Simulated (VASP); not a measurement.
Set up this calculation in VASP 6.6.1, as the native input.

```yaml
Task: electric field gradients
Functional: PBE
Potentials_or_basis: VASP PAW PBE potentials, release 64 (Ga_d)
Cutoff: 400 eV
k_mesh: 5 × 5 × 5
Occupations: fermi-dirac, width 0.03 eV
Spin: no spin polarisation
Dipole_correction: no
Further_INCAR_settings: ALGO = Normal; EDIFF = 1e-08; NBANDS = 12
```

The structure of Ga lies in POSCAR:

```
Ga
1.0
   -1.6879774911      1.6879774911      1.6879774911
    1.6879774911     -1.6879774911      1.6879774911
    1.6879774911      1.6879774911     -1.6879774911
Ga
1
Direct
    0.0000000000      0.0000000000      0.0000000000
```

This isn't the form of Ga at room conditions, which is orthorhombic.

These files were run (other wordings do the same):

INCAR

```
  PREC = Accurate
  ENCUT = 400
  EDIFF = 1E-8
  ISMEAR = -1
  SIGMA = 0.03
  LREAL = False
  LASPH = True
  NELM = 120
  ALGO = Normal
  ISIF = 2
  LWAVE = False
  LCHARG = False
  GGA = PE
  LEFG = True
  NBANDS = 12
  GGA_COMPAT = False
```

KPOINTS

```
Automatic mesh
0
Gamma
  5 5 5
```

Potentials or basis: VASP PAW PBE potentials, release 64 (Ga_d).

The run is started by

```console
$ cat potpaw_PBE.64/Ga_d/POTCAR > POTCAR
$ mpirun -np 1 vasp_std > vasp.out
```

Results of the run:

The pressure is -2.0 GPa and the band gap on the k mesh is zero (an odd number of electrons rules out a gap without spin polarisation). The largest electric field gradient by atom is under 0.05 V/Å² on every atom.

Caveat: the k points lie up to 0.53 Å⁻¹ apart, too coarse for converged energies and pressures of a metal.

Wall time 2.6 s on 1 thread of Intel(R) Xeon(R) Platinum 8375C CPU @ 2.90GHz (Ice Lake) (shared host), peak memory 0.12 GiB.
